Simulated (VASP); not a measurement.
# SnO2 (P4_2/mnm) in VASP: relaxation of cell and atoms with PBE

Aim: the relaxation of cell and atoms of SnO2 with PBE.

Program: VASP 6.6.1. These are calculated values, not measurements. Logs are shortened: lines on timing, memory, paths and dates and some standing lists are left out, and cuts for length are marked.

### 1 The cell of the first run

It takes space group P4_2/mnm (No. 136, tetragonal). Conventional cell: a = 4.900 Å, b = 4.900 Å, c = 3.100 Å, α = 90.00°, β = 90.00°, γ = 90.00°. Within 2.7 Å of Sn (site symmetry mmm) lie 6 O at 2.01 to 2.13 Å. Within 2.7 Å of O (site symmetry m2m) lie 3 Sn at 2.01 to 2.13 Å.

### 2 Relaxation of cell and atoms, PBE

The input, INCAR:

```
SYSTEM = SnO2
PREC = Accurate
ENCUT = 600
EDIFF = 1E-7
ISMEAR = -1
SIGMA = 0.02
LREAL = .FALSE.
LASPH = .TRUE.
NELM = 120
ALGO = Normal
ISIF = 3
LWAVE = .FALSE.
LCHARG = .FALSE.
GGA = PE
IBRION = 2
NSW = 80
EDIFFG = -0.01
GGA_COMPAT = .FALSE.
NELMIN = 4
```

The input, KPOINTS:

```
regular mesh
0
G
  3 3 5
  0 0 0
```

The input, POSCAR:

```
SnO2
1.0
    4.9000000000      0.0000000000      0.0000000000
    0.0000000000      4.9000000000      0.0000000000
    0.0000000000      0.0000000000      3.1000000000
Sn O
2 4
Direct
    0.0000000000      0.0000000000      0.0000000000
    0.5000000000      0.5000000000      0.5000000000
    0.2900000000      0.2900000000      0.0000000000
    0.7100000000      0.7100000000      0.0000000000
    0.2100000000      0.7900000000      0.5000000000
    0.7900000000      0.2100000000      0.5000000000
```

Potentials or basis: VASP PAW PBE potentials, release 64 (Sn_d, O).

The run is started by

```
$ cat potpaw_PBE.64/Sn_d/POTCAR potpaw_PBE.64/O/POTCAR > POTCAR
$ mpirun -np 1 vasp_std > vasp.out
```

OUTCAR:

```text
SYSTEM = SnO2
   PREC = Accurate
   ENCUT = 600
   EDIFF = 1E-7
   ISMEAR = -1
   LREAL = .FALSE.
   LASPH = .TRUE.
   NELM = 120
   ISIF = 3
   GGA = PE
   IBRION = 2
   NSW = 80
   EDIFFG = -0.01
   NELMIN = 4

 ion  position               nearest neighbor table
   1  0.000  0.000  0.000-   3 2.01   4 2.01   5 2.13   6 2.13   5 2.13   6 2.13
   2  0.500  0.500  0.500-   5 2.01   6 2.01   3 2.13   4 2.13   3 2.13   4 2.13
   3  0.290  0.290  0.000-   1 2.01   2 2.13   2 2.13
   4  0.710  0.710  0.000-   1 2.01   2 2.13   2 2.13
   5  0.210  0.790  0.500-   2 2.01   1 2.13   1 2.13
   6  0.790  0.210  0.500-   2 2.01   1 2.13   1 2.13

  LATTYP: Found a simple tetragonal cell.
 ALAT       =     4.9000000000
 C/A-ratio  =     0.6326530612

  Lattice vectors:

 A1 = (   4.9000000000,   0.0000000000,   0.0000000000)
 A2 = (   0.0000000000,   4.9000000000,   0.0000000000)
 A3 = (   0.0000000000,   0.0000000000,   3.1000000000)

Analysis of symmetry for initial positions (statically):
=====================================================================
 Subroutine PRICEL returns:
 Original cell was already a primitive cell.

 Routine SETGRP: Setting up the symmetry group for a
 simple tetragonal supercell.

 Subroutine GETGRP returns: Found 16 space group operations
 (whereof  8 operations were pure point group operations)
 out of a pool of 16 trial point group operations.

The static configuration has the point symmetry D_2h.
 The point group associated with its full space group is D_4h.

Analysis of symmetry for dynamics (positions and initial velocities):
=====================================================================
 Subroutine PRICEL returns:
 Original cell was already a primitive cell.

 Routine SETGRP: Setting up the symmetry group for a
 simple tetragonal supercell.

 Subroutine GETGRP returns: Found 16 space group operations
 (whereof  8 operations were pure point group operations)
 out of a pool of 16 trial point group operations.

The dynamic configuration has the point symmetry D_2h.
 The point group associated with its full space group is D_4h.

 Subroutine INISYM returns: Found 16 space group operations
 (whereof  8 operations are pure point group operations),
 and found     1 'primitive' translations

----------------------------------------------------------------------------------------

                                     Primitive cell

  volume of cell :      74.4310

  direct lattice vectors                    reciprocal lattice vectors
     4.900000000  0.000000000  0.000000000     0.204081633  0.000000000  0.000000000
     0.000000000  4.900000000  0.000000000     0.000000000  0.204081633  0.000000000
     0.000000000  0.000000000  3.100000000     0.000000000  0.000000000  0.322580645

  length of vectors
     4.900000000  4.900000000  3.100000000     0.204081633  0.204081633  0.322580645

  position of ions in fractional coordinates (direct lattice)
     0.000000000  0.000000000  0.000000000
     0.500000000  0.500000000  0.500000000
     0.290000000  0.290000000  0.000000000
     0.710000000  0.710000000  0.000000000
     0.210000000  0.790000000  0.500000000
     0.790000000  0.210000000  0.500000000

  ion indices of the primitive-cell ions
   primitive index   ion index
                 1           1
                 2           2
                 3           3
                 4           4
                 5           5
                 6           6

----------------------------------------------------------------------------------------

 KPOINTS: regular mesh

Automatic generation of k-mesh.
 Grid dimensions read from file:
 generate k-points for:    3    3    5

 Generating k-lattice:

  Cartesian coordinates                     Fractional coordinates (reciprocal lattice)
     0.068027211  0.000000000  0.000000000     0.333333333  0.000000000  0.000000000
     0.000000000  0.068027211  0.000000000     0.000000000  0.333333333  0.000000000
     0.000000000  0.000000000  0.064516129     0.000000000  0.000000000  0.200000000

  Length of vectors
     0.068027211  0.068027211  0.064516129

  Shift w.r.t. Gamma in fractional coordinates (k-lattice)
     0.000000000  0.000000000  0.000000000

 Subroutine IBZKPT returns following result:
 ===========================================

 Found      9 irreducible k-points:

 Following reciprocal coordinates:
            Coordinates               Weight
  0.000000  0.000000  0.000000      1.000000
  0.333333  0.000000  0.000000      4.000000
  0.333333  0.333333  0.000000      4.000000
  0.000000  0.000000  0.200000      2.000000
  0.333333  0.000000  0.200000      8.000000
  0.333333  0.333333  0.200000      8.000000
  0.000000  0.000000  0.400000      2.000000
  0.333333  0.000000  0.400000      8.000000
  0.333333  0.333333  0.400000      8.000000
   k-points           NKPTS =      9   k-points in BZ     NKDIM =      9   number of bands    NBANDS=     31
   number of dos      NEDOS =    301   number of ions     NIONS =      6
   total plane-waves  NPLWV =  44800
   dimension x,y,z NGX =    40 NGY =   40 NGZ =   28
   dimension x,y,z NGXF=    80 NGYF=   80 NGZF=   56
   ions per type =               2   4
   NGX,Y,Z   is equivalent  to a cutoff of  13.57, 13.57, 15.02 a.u.
   NGXF,Y,Z  is equivalent  to a cutoff of  27.14, 27.14, 30.03 a.u.
 SYSTEM =  SnO2
   PREC   = accura    normal or accurate (medium, high low for compatibility)
   ISTART =      0    job   : 0-new  1-cont  2-samecut
   ICHARG =      2    charge: 1-file 2-atom 10-const
   ISPIN  =      1    spin polarized calculation?
   LNONCOLLINEAR =      F non collinear calculations
   LSORBIT =      F    spin-orbit coupling
   LASPH  =      T    aspherical Exc in radial PAW
   ENCUT  =  600.0 eV  44.10 Ry    6.64 a.u.   9.79  9.79  6.19*2*pi/ulx,y,z
   NELM   =    120;   NELMIN=  4; NELMDL= -5     # of ELM steps
   EDIFF  = 0.1E-06   stopping-criterion for ELM
   LREAL  =      F    real-space projection
   EDIFFG = -.1E-01   stopping-criterion for IOM
   NSW    =     80    number of steps for IOM
   IBRION =      2    ionic relax: 0-MD 1-quasi-New 2-CG
   NFREE  =      1    steps in history (QN), initial steepest desc. (CG)
   ISIF   =      3    stress and relaxation
   ISYM   =      2    0-nonsym 1-usesym 2-fastsym
   POTIM  = 0.5000    time-step for ionic-motion
   TEBEG  =    0.0;   TEEND  =   0.0 temperature during run
   PSTRESS=    0.0 pullay stress
   NELECT =      52.0000    total number of electrons
   NUPDOWN=      -1.0000    fix difference up-down
   EMIN   =  10.00;   EMAX   =-10.00  energy-range for DOS
   EFERMI =   0.00;   METHOD = LEGACY
   ISMEAR =    -1;   SIGMA  =   0.02  broadening in eV -4-tet -1-fermi 0-gaus
   EFERMI_NEDOS =   21; number of points for ismear=-14 and -15
   IALGO  =     38    algorithm
   IMIX   =      4    mixing-type and parameters
     AMIX     =   0.40;   BMIX     =  1.00
     AMIX_MAG =   1.60;   BMIX_MAG =  1.00
  volume/ion in A,a.u.               =      12.41        83.71
  Fermi-wavevector in a.u.,A,eV,Ry     =   1.452640  2.745092 28.710510  2.110163
  Thomas-Fermi vector in A             =   2.569999
   LORBIT       =      0    0 simple, 1 ext, 2 COOP (PROOUT), +10 PAW based schemes
   GGA     = PE    functional components
   LHFCALC =     F    Hartree Fock is set to
   AEXX    =    0.0000 exact exchange contribution
   IVDW    =     0    specifies the selected vdW correction
   LEPSILON=     F    determine dielectric tensor
   LRPA    =     F    only Hartree local field effects (RPA)
 conjugate gradient relaxation of ions
 non-spin polarized calculation
  energy-cutoff  :      600.00
  volume of cell :       74.43
 maximum number of plane-waves:      2502
 NGX is ok and might be reduce to    40

--------------------------------------- Ionic step        1  -------------------------------------------

 number of electron      51.9999979 magnetization

 Free energy of the ion-electron system (eV)
  ---------------------------------------------------
  ext. energy  EPLUGINS =         0.00000000
  ---------------------------------------------------
  free energy    TOTEN  =       -36.75165654 eV

  energy without entropy =      -36.75165563  energy(sigma->0) =      -36.75165609

------------------------ aborting loop because EDIFF is reached ----------------------------------------

  FORCE on cell =-STRESS in cart. coord.  units (eV):
  Direction    XX          YY          ZZ          XY          YZ          ZX
  --------------------------------------------------------------------------------------
  -------------------------------------------------------------------------------------
  Total       -0.2974954     -0.2974954      4.5168180      0.0000000      0.0000000      0.0000000
  in kB       -6.4037892     -6.4037892     97.2275458      0.0000000      0.0000000      0.0000000
  external PRESSURE =      28.1399891 kB  Pullay stress =       0.0000000 kB
[... 225 lines left out ...]
  energy  without entropy=      -37.3101112351  energy(sigma->0) =      -37.31011124

--------------------------------------- Ionic step        7  -------------------------------------------

 number of electron      52.0000001 magnetization

 Free energy of the ion-electron system (eV)
  ---------------------------------------------------
  ext. energy  EPLUGINS =         0.00000000
  ---------------------------------------------------
  free energy    TOTEN  =       -37.31027576 eV

  energy without entropy =      -37.31027576  energy(sigma->0) =      -37.31027576

 E-fermi :   5.8385     XC(G=0): -10.9673

 val. band max:        5.5156320072   @ k =   0.0000   0.0000   0.0000
 cond. band min:       6.1614704332   @ k =   0.0000   0.0000   0.0000
 fundamental gap:      0.6458384260
 Fermi energy:         5.8385379033

 k-point     1 :       0.0000    0.0000    0.0000
  band No.  band energies     occupation
      1     -15.5225      2.00000
      2     -14.8611      2.00000
      3     -14.6726      2.00000
      4     -14.6446      2.00000
      5     -14.6446      2.00000
      6     -14.5806      2.00000
[... 328 lines left out ...]
  FREE ENERGIE OF THE ION-ELECTRON SYSTEM (eV)
  ---------------------------------------------------
  free  energy   TOTEN  =       -37.3102757635 eV

  energy  without entropy=      -37.3102757605  energy(sigma->0) =      -37.31027576

 reached required accuracy - stopping structural energy minimisation
```

Run time: 1.9 min. Hardware: 1 thread of Intel Xeon 8481C, shared host; peak memory 0.22 GiB.

Results:

```
Free energy                           : -37.3103 eV
Relaxed volume                        : 12.60 Å³/atom
Relaxed cell                          : a = 4.829 Å, b = 4.829 Å, c = 3.241 Å, α = 90.00°, β = 90.00°, γ = 90.00°
Space group after relaxing (to 0.1 Å) : P4_2/mnm (No. 136)
Energy gained by relaxing             : 93.1 meV/atom
Ionic steps                           : 7
Pressure after relaxing               : 0.0 GPa
Largest force after relaxing          : 0.004 eV/Å
Band gap on the k mesh                : 0.65 eV
```

Forces in eV/Å, atoms in the order of the input:
```
Sn   0.000  0.000  0.000
Sn   0.000  0.000  0.000
O    0.003  0.003  0.000
O   -0.003 -0.003  0.000
O   -0.003  0.003  0.000
O    0.003 -0.003  0.000
```

The path:
| step | energy change (eV) | largest force (eV/Å) | pressure (GPa) | volume (Å³) |
| --- | --- | --- | --- | --- |
| 1 | 0.0000 | 1.9518 | 2.81 | 74.43 |
| 2 | -0.5230 | 0.4029 | -2.51 | 76.77 |
| 3 | -0.5384 | 0.0766 | -3.24 | 77.24 |
| 4 | -0.5392 | 0.2820 | 3.47 | 74.43 |
| 5 | -0.5552 | 0.0995 | 0.02 | 75.80 |
| 6 | -0.5585 | 0.0188 | 0.02 | 75.63 |
| 7 | -0.5586 | 0.0041 | 0.03 | 75.58 |

Final structure:
```xyz
6
Lattice="4.8293 0.0000 0.0000 0.0000 4.8293 0.0000 0.0000 0.0000 3.2408" Properties=species:S:1:pos:R:3 pbc="T T T"
Sn    0.0000    0.0000    0.0000
Sn    2.4146    2.4146    1.6204
O     1.4801    1.4801    0.0000
O     3.3492    3.3492    0.0000
O     0.9345    3.8948    1.6204
O     3.8948    0.9345    1.6204
```

Caveat: the k points lie up to 0.43 Å⁻¹ apart in the final cell; semilocal functionals underestimate gaps, and a narrow one can read as zero; spin-orbit coupling is left out, which moves the levels of the heavy elements.
